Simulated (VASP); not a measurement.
# H3C4S4N in VASP: a series of runs, part 2 of 2

VASP 6.6.1. The steps go on from the part before.

## 4. Single point, r2SCAN+D3(BJ)

POSCAR reads:

```
H3C4S4N
1.0
    9.1850580000      0.0000000000      0.0000000000
    0.0000000000      9.1850580000      0.0000000000
    0.0000000000      0.0000000000      9.1850580000
C N H S
12 3 9 12
Direct
    0.0866407158      0.5123103197      0.8253513478
    0.1256061747      0.3672486336      0.8671366038
    0.4347169065      1.0315884777      0.6829026012
    0.3549895929      0.8985027639      0.7097505536
    0.7330057143      0.2287410706      0.8962599910
    0.6275953837      0.2109404208      1.0112946483
    0.8485520723      0.7228370251      0.2072823057
    0.3883916683      0.5087937387      0.3497963758
    0.1881642990      0.8618345143      0.2782018361
    0.8608655492      0.8345837337      0.7245463230
    0.4929745680      0.5161099690      0.8380349912
    0.8710451257      0.2208151544      0.3635687439
    0.1354917955      0.2493724046      0.9024657220
    0.3103954270      0.7873875157      0.7462554945
    0.5385594734      0.1972986997      1.1012233129
   -0.0052694278      0.5432518771      0.8927760717
    0.1705269580      0.5933332158      0.8367502960
    0.0583774212      0.5225552196      0.7135393157
    0.3865081745      1.1208312457      0.7478668072
    0.5413792706      0.9918826860      0.7170994456
    0.4254627461      1.0611691293      0.5719179999
    0.7199192428      0.3389635645      0.8509254923
    0.8333208130      0.2337056554      0.9399722898
    0.7305234218      0.1482189878      0.8159121042
    0.7481063266      0.8545727202      0.1836134296
    0.9166191438      0.5623372220      0.2286975216
    0.2585612415      0.4037644618      0.3434817722
    0.5179063649      0.6181670274      0.3554686318
    0.1228190394      0.8644039047      0.4362084594
    0.2521051037      0.8511758989      0.1139459326
    0.9897596727      0.9179582753      0.7934299381
    0.7280193549      0.7568596736      0.6530824302
    0.5303831505      0.5956413122      0.9841962892
    0.4579502927      0.4118101377      0.7109154890
    0.9731783947      0.1909623216      0.2287628450
    0.7627714490      0.2439505553      0.4865728665
```

INCAR.step1 reads:

```
SYSTEM = H3C4S4N
PREC     = Accurate       ! precision mode
ENCUT    = 520            ! plane-wave cutoff, eV
ISMEAR   = -1             ! smearing method
SIGMA    = 0.02           ! smearing width, eV
LREAL    = Auto         
LASPH    = .TRUE.         ! aspherical terms in the spheres
NELM     = 100            ! most SCF steps
NBANDS   = 96             ! bands
GGA      = PE             ! functional
ALGO     = Normal         ! electronic algorithm
EDIFF    = 1E-4           ! SCF threshold, eV
LWAVE    = .TRUE.         ! write WAVECAR
LCHARG   = .FALSE.        ! write CHGCAR
```

INCAR.step2 reads:

```
SYSTEM = H3C4S4N
PREC     = Accurate       ! precision mode
ENCUT    = 520            ! plane-wave cutoff, eV
EDIFF    = 1E-6           ! SCF threshold, eV
ISMEAR   = -1             ! smearing method
SIGMA    = 0.02           ! smearing width, eV
LREAL    = Auto         
LASPH    = .TRUE.         ! aspherical terms in the spheres
NELM     = 100            ! most SCF steps
ALGO     = Normal         ! electronic algorithm
ISIF     = 2              ! what is computed and relaxed
LWAVE    = .FALSE.        ! write WAVECAR
LCHARG   = .TRUE.         ! write CHGCAR
METAGGA  = R2SCAN         ! meta-GGA
LMIXTAU  = .TRUE.       
IVDW     = 12             ! dispersion correction
VDW_S6   = 1.0          
VDW_S8   = 0.78981345   
VDW_A1   = 0.49484001   
VDW_A2   = 5.73083694   
LELF     = .TRUE.         ! ELF
LVHAR    = .TRUE.       
NBANDS   = 96             ! bands
ISTART   = 1
```

KPOINTS reads:

```
regular mesh
0
G
  1 1 1
  0 0 0
```

Command:

```
$ cat potpaw_PBE.64/C/POTCAR potpaw_PBE.64/N/POTCAR potpaw_PBE.64/H/POTCAR potpaw_PBE.64/S/POTCAR > POTCAR
$ cp INCAR.step1 INCAR
$ mpirun -np 1 vasp_gam > vasp.out
$ cp INCAR.step2 INCAR
$ mpirun -np 1 vasp_gam > vasp.out
```

It took 12 min on 1 thread of Intel Xeon 6975P-C, shared host; peak memory 0.81 GiB.

The run converged. Its results:

| Quantity | Value |
| --- | --- |
| Free energy | -269.0506 eV |
| Pressure | 0.0 GPa |
| Largest force | 3.761 eV/Å |
| Band gap on the k mesh | 3.53 eV |
| Dispersion energy per atom | -0.047 eV |

Forces in eV/Å, atoms in the order of the input:
```
C    0.031  0.375  0.562
C   -0.563  2.793 -1.031
C   -0.875 -0.605  1.196
C    0.305  0.770  0.004
C   -2.433  1.947  0.070
C   -1.190 -0.395  0.715
C    0.316 -3.075  0.215
C    0.614  0.651  0.090
C    0.594 -0.328 -1.834
C   -0.279  0.148 -0.109
C    0.290 -0.030  1.551
C    1.370 -0.666 -2.218
N    0.560 -3.266  0.933
N   -0.628 -1.024  0.159
N    0.939  0.095 -0.754
H   -0.262  0.232  0.087
H    0.598  0.148  0.454
H   -0.466 -0.355 -1.020
H    0.502 -0.387  0.081
H    0.427  1.016 -0.187
H    0.345  0.231 -1.199
H   -0.239 -0.379 -0.248
H    3.436 -0.252  1.510
H   -0.254 -1.115 -1.154
S    0.190  0.714 -0.020
S   -0.513  2.482 -0.272
S   -0.303 -0.335 -0.054
S   -0.276 -0.378  0.025
S    0.540  0.062 -1.226
S   -1.084  0.289  2.953
S   -0.142 -0.060  0.141
S    0.310 -0.066  0.056
S   -0.199 -0.134 -1.060
S   -0.187  0.335 -0.582
S   -0.650  0.252  1.019
S   -0.825  0.310  1.148
```

Stress tensor (GPa, compression positive):
```
 0.56  0.55  1.00
 0.55  0.39 -0.27
 1.00 -0.27 -0.98
```

Levels at points of the mesh, in eV from the valence-band top:
```tsv
k point	band 70	band 71	band 72	band 73	band 74	band 75
(0.00, 0.00, 0.00)	-0.13	-0.06	0.00	3.53	3.55	3.63
```

Caveat: the k points lie up to 0.68 Å⁻¹ apart; the PAW data sets were made with another functional, which shifts forces and pressure a little.

## 5. Single point, r2SCAN+D3(BJ)

POSCAR reads:

```
H3C4S4N
1.0
    9.1850580000      0.0000000000      0.0000000000
    0.0000000000      9.1850580000      0.0000000000
    0.0000000000      0.0000000000      9.1850580000
C N H S
12 3 9 12
Direct
    0.0972775567      0.5123538686      0.8230868003
    0.1256823855      0.3661163599      0.8750842945
    0.4413907893      1.0265694566      0.6846663353
    0.3636993909      0.8916002490      0.7047859687
    0.7335936256      0.2335858957      0.8932442234
    0.6218033680      0.2210764483      1.0059163481
    0.8376212758      0.7085965053      0.2093073337
    0.3897743487      0.5049832021      0.3463015694
    0.1871300105      0.8564562140      0.2732372512
    0.8566304100      0.8468427744      0.7174913866
    0.4892184676      0.5087284152      0.8457213879
    0.8688785634      0.2216861342      0.3547718479
    0.1431564177      0.2478699645      0.9116436717
    0.3073252232      0.7838927092      0.7390590239
    0.5358376616      0.2024265933      1.0972603548
   -0.0152748083      0.5434805093      0.8622591169
    0.1826989008      0.5877153960      0.8649047181
    0.1055409775      0.5102852916      0.7010516428
    0.3873573798      1.1141029267      0.7433159377
    0.5564036721      1.0264170351      0.7168599262
    0.4380048553      1.0565964853      0.5723752643
    0.7047206452      0.3105913975      0.8089769275
    0.8417802043      0.2528672111      0.9496075038
    0.7301859172      0.1234613870      0.8420197238
    0.7540289893      0.8534622209      0.1884038185
    0.9195695879      0.5657013815      0.2273475029
    0.2577991342      0.4039168833      0.3496657288
    0.5196700990      0.6195497078      0.3589307765
    0.1297977650      0.8665486925      0.4295454639
    0.2449957311      0.8420850473      0.1192589094
    0.9955190267      0.9171199572      0.7843390864
    0.7242088183      0.7587431674      0.6532348516
    0.5287174017      0.5979929577      0.9830749027
    0.4622943045      0.4032092122      0.7150199814
    0.9726666941      0.2005648740      0.2240486669
    0.7611710236      0.2402706657      0.4829147513
```

INCAR.step1 reads:

```
PREC = Accurate
ENCUT = 520
ISMEAR = -1
SIGMA = 0.02
LREAL = Auto
LASPH = T
NELM = 100
NBANDS = 96
GGA = PE
ALGO = Normal
EDIFF = 1E-4
LWAVE = T
LCHARG = F
```

INCAR.step2 reads:

```
PREC = Accurate
ENCUT = 520
EDIFF = 1E-6
ISMEAR = -1
SIGMA = 0.02
LREAL = Auto
LASPH = T
NELM = 100
ALGO = Normal
ISIF = 2
LWAVE = F
LCHARG = T
METAGGA = R2SCAN
LMIXTAU = T
IVDW = 12
VDW_S6 = 1.0
VDW_S8 = 0.78981345
VDW_A1 = 0.49484001
VDW_A2 = 5.73083694
LELF = T
LVHAR = T
NBANDS = 96
ISTART = 1
```

KPOINTS reads:

```
regular mesh
0
Gamma
  1 1 1
```

Command:

```
$ cat potpaw_PBE.64/C/POTCAR potpaw_PBE.64/N/POTCAR potpaw_PBE.64/H/POTCAR potpaw_PBE.64/S/POTCAR > POTCAR
$ cp INCAR.step1 INCAR
$ mpirun -np 1 vasp_gam > vasp.out
$ cp INCAR.step2 INCAR
$ mpirun -np 1 vasp_gam > vasp.out
```

It took 11 min on 1 thread of Intel Xeon 6975P-C, shared host; peak memory 0.82 GiB.

It converged, with:

| Quantity | Value |
| --- | --- |
| Free energy | -269.5059 eV |
| Pressure | -0.2 GPa |
| Largest force | 2.858 eV/Å |
| Band gap on the k mesh | 3.54 eV |
| Dispersion energy per atom | -0.047 eV |

Forces in eV/Å, atoms in the order of the input:
```
C   -0.202  0.119 -0.093
C   -0.307  1.301 -0.540
C   -0.077  0.350  0.068
C    0.724 -0.164  0.871
C    0.363 -1.296  1.071
C   -0.250  0.167  0.345
C   -0.593  1.173 -0.315
C    1.911  2.027  0.640
C   -0.219 -0.021  0.614
C   -0.124 -0.709 -0.040
C    0.302 -0.521  0.077
C   -0.159 -0.171 -0.048
N    0.234 -1.408  0.488
N   -0.025  0.106 -0.308
N    0.459  0.118 -0.453
H    1.103 -0.013 -0.544
H   -0.734 -0.310 -0.282
H   -0.251  0.238  0.960
H   -0.213  0.015  0.296
H   -0.357 -0.500  0.080
H    0.015  0.198 -0.949
H    0.203  0.397  0.092
H   -1.005 -0.171 -0.948
H    0.639  0.618  0.152
S   -0.016  0.160  0.027
S    0.670 -1.096  0.180
S   -0.513 -0.625 -0.243
S   -1.421 -1.490 -0.299
S   -0.358  0.121  0.828
S    0.607 -0.054 -1.594
S   -0.744  0.037 -0.142
S    0.777  0.646  0.281
S   -0.202  0.021 -0.361
S   -0.290  0.795  0.075
S    0.083 -0.135 -0.074
S   -0.029  0.078  0.086
```

Stress tensor (GPa, compression positive):
```
-1.00 -0.93 -0.39
-0.93  0.16 -0.60
-0.39 -0.60  0.10
```

Levels at points of the mesh, in eV from the valence-band top:
```csv
k point,band 69,band 70,band 71,band 72,band 73,band 74,band 75,band 76
"(0.00, 0.00, 0.00)",-0.24,-0.15,-0.13,0.00,3.54,3.62,3.65,3.73
```

Caveat: the k points lie up to 0.68 Å⁻¹ apart; the PAW data sets were made with another functional, which shifts forces and pressure a little.
